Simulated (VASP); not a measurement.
Here is a VASP 6.6.1 calculation.

File INCAR:

```
PREC = Accurate ; ENCUT = 520
EDIFF = 1E-8 ; ISMEAR = -1
SIGMA = 0.01 ; LREAL = F
LASPH = T ; NELM = 120
ALGO = Normal ; ISIF = 2
LWAVE = F ; LCHARG = F
GGA = PE ; LEFG = T
NBANDS = 18 ; GGA_COMPAT = F
```

File KPOINTS:

```
Automatic mesh
0
Gamma
  9 9 9
```

File POSCAR:

```
HfO2
1.0
    0.0000000000      2.6342250000      2.5575000000
    2.6342250000      0.0000000000      2.5575000000
    2.6342250000      2.6342250000      0.0000000000
Hf O
1 2
Direct
    0.0000000000      0.0000000000      0.0000000000
    0.2500000000      0.2500000000      0.2500000000
    0.7500000000      0.7500000000      0.7500000000
```

Potentials or basis: VASP PAW PBE potentials, release 64 (Hf_pv, O).

Command:

```console
$ cat potpaw_PBE.64/Hf_pv/POTCAR potpaw_PBE.64/O/POTCAR > POTCAR
$ mpirun -np 1 vasp_std > vasp.out
```

Task: Estimate the pressure.

Result: -17.7 GPa.

Task: Predict the band gap on the k mesh.

Result: 3.37 eV (least direct gap 3.54 eV).

Electric field gradients, principal values (V/Å²):
| atom | least | middle | greatest (by size) |
| --- | --- | --- | --- |
| 1 Hf | -12.993 | -12.993 | 25.986 |
| 2 O | 5.262 | 5.264 | -10.526 |
| 3 O | 5.262 | 5.264 | -10.526 |

Caveat: the cell differs from its parent crystal (equal xx and yy strain of +3 %); the stress differs along the axes, from -22 to -9 GPa; without QUAD_EFG the Cq values of the log hold for a quadrupole moment of 1 mb, not for the nuclei; spin-orbit coupling is left out, which moves the levels of the heavy elements. A k mesh can miss the band edges.

Cost: the VASP run behind this (3 atoms in its input) needed 50 s on one MPI rank of Intel Xeon Platinum 8259CL (Skylake/Cascade Lake). The host was shared with other jobs, which can slow a run.
